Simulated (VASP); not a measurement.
Set up this calculation in VASP 6.6.1, as the native input.

```
Task                   : single point
Functional             : revPBE
Potentials or basis    : VASP PAW PBE potentials, release 64 (Zr_sv)
Cutoff                 : 520 eV
k mesh                 : 18 × 18 × 10
Occupations            : fermi-dirac, width 0.05 eV
Spin                   : collinear spin
Starting moments       : [1.0, 1.0] μB
Dipole correction      : no
Further INCAR settings : ALGO = Normal; EDIFF = 1e-07; NBANDS = 23
```

The structure of Zr lies in POSCAR:

```
Zr
1.0
    3.1643509656      0.0000000000      0.0000000000
   -1.5821754828      2.7404083227      0.0000000000
    0.0000000000      0.0000000000      5.0470280869
Zr
2
Direct
    0.3333333333      0.6666666667      0.2500000000
    0.6666666667      0.3333333333      0.7500000000
```

One way to write it, as run:

INCAR

```
SYSTEM = Zr
  ALGO = Normal
  EDIFF = 1E-7
  ENCUT = 520
  GGA = RE
  ISIF = 2
  ISMEAR = -1
  ISPIN = 2
  LASPH = .True.
  LCHARG = .False.
  LMAXMIX = 4
  LORBIT = 11
  LREAL = .False.
  LWAVE = .False.
  MAGMOM = 1 1
  NBANDS = 23
  NELM = 150
  PREC = Accurate
  SIGMA = 0.05
```

KPOINTS

```
k-points
0
Gamma
  18 18 10
  0 0 0
```

Potentials or basis: VASP PAW PBE potentials, release 64 (Zr_sv).

Run with:

```console
$ cat potpaw_PBE.64/Zr_sv/POTCAR > POTCAR
$ mpirun -np 1 vasp_std > vasp.out
```

It gave:

```
Pressure                                              : 8.7 GPa
Band gap on the k mesh                                : zero (filled and empty bands overlap)
Net moment                                            : 0.00 μB per cell
Valence electrons inside the program's atomic spheres : Zr 9.90
```

Caveat: the cell stands under pressure; the PAW data sets were made with another functional, which shifts forces and pressure a little.

Run time: 3.9 min on 1 thread of Intel(R) Xeon(R) Processor (Emerald Rapids), on a shared host, peak memory 0.4 GiB.
